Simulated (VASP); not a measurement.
# GeSb4Te7: single point with PBE

Crystal: GeSb4Te7.

```
CELL_PARAMETERS angstrom
4.23399 0.00000 0.00000
-2.11700 3.66675 0.00000
0.00000 0.00000 24.07836
ATOMIC_POSITIONS crystal
Ge 0.00000 0.00000 0.50000
Sb 0.66667 0.33333 0.91661
Sb 0.33333 0.66667 0.34537
Sb 0.33333 0.66667 0.08339
Sb 0.66667 0.33333 0.65463
Te 0.33333 0.66667 0.84438
Te 0.66667 0.33333 0.15562
Te 0.00000 0.00000 0.72660
Te 0.66667 0.33333 0.42954
Te 0.33333 0.66667 0.57046
Te 0.00000 0.00000 0.00000
Te 0.00000 0.00000 0.27340
```

This cell differs from its parent crystal: equal strain along all axes, cell held: -2.0 %, then relaxed in part.

| Item | Value |
| --- | --- |
| Program | VASP 6.6.1 |
| Task | single point |
| Functional | PBE |
| Potentials or basis | VASP PAW PBE potentials, release 64 (Ge_d, Sb, Te) |
| Cutoff | 500 eV |
| k mesh | 12 × 12 × 2 |
| Occupations | gaussian, width 0.02 eV |
| Spin | no spin polarisation |
| Dipole correction | no |
| Further INCAR settings | ALGO = Normal; EDIFF = 1e-06; NBANDS = 50 |

```json
{
  "Pressure": "1.8 GPa",
  "Largest force": "0.028 eV/Å",
  "Band gap on the k mesh": "0.20 eV"
}
```

Forces on the atoms (eV/Å):
```
Ge   0.000  0.000  0.000
Sb   0.000  0.000  0.028
Sb   0.000  0.000  0.026
Sb   0.000  0.000 -0.028
Sb   0.000  0.000 -0.026
Te   0.000  0.000 -0.020
Te   0.000  0.000  0.020
Te   0.000  0.000  0.026
Te   0.000  0.000 -0.005
Te   0.000  0.000  0.005
Te   0.000  0.000  0.000
Te   0.000  0.000 -0.026
```

Stress tensor (GPa, compression positive):
```
2.18 0.00 0.00
0.00 2.18 0.00
0.00 0.00 1.17
```

Levels at points of the mesh, in eV from the valence-band top:
| k point | band 36 | band 37 | band 38 | band 39 | band 40 | band 41 |
| --- | --- | --- | --- | --- | --- | --- |
| (0.00, 0.00, 0.00) | -1.30 | -0.38 | -0.16 | 0.35 | 0.35 | 0.41 |
| (0.50, 0.00, 0.00) | -1.60 | -1.21 | -1.14 | 0.61 | 0.62 | 0.81 |
| (0.00, 0.00, 0.50) | -1.06 | -0.49 | 0.00 | 0.20 | 0.26 | 0.26 |
| (0.50, 0.00, 0.50) | -1.44 | -1.33 | -0.75 | 0.21 | 0.26 | 0.59 |

Wall time 22 min on 1 thread of Oxide Virtual Turin-like Processor, on a shared host, peak memory 0.78 GiB.

Caveat: the cell differs from its parent crystal (equal strain along all axes, cell held: -2.0 %, then relaxed in part); spin-orbit coupling is left out, which moves the levels of the heavy elements. A k mesh can miss the band edges.
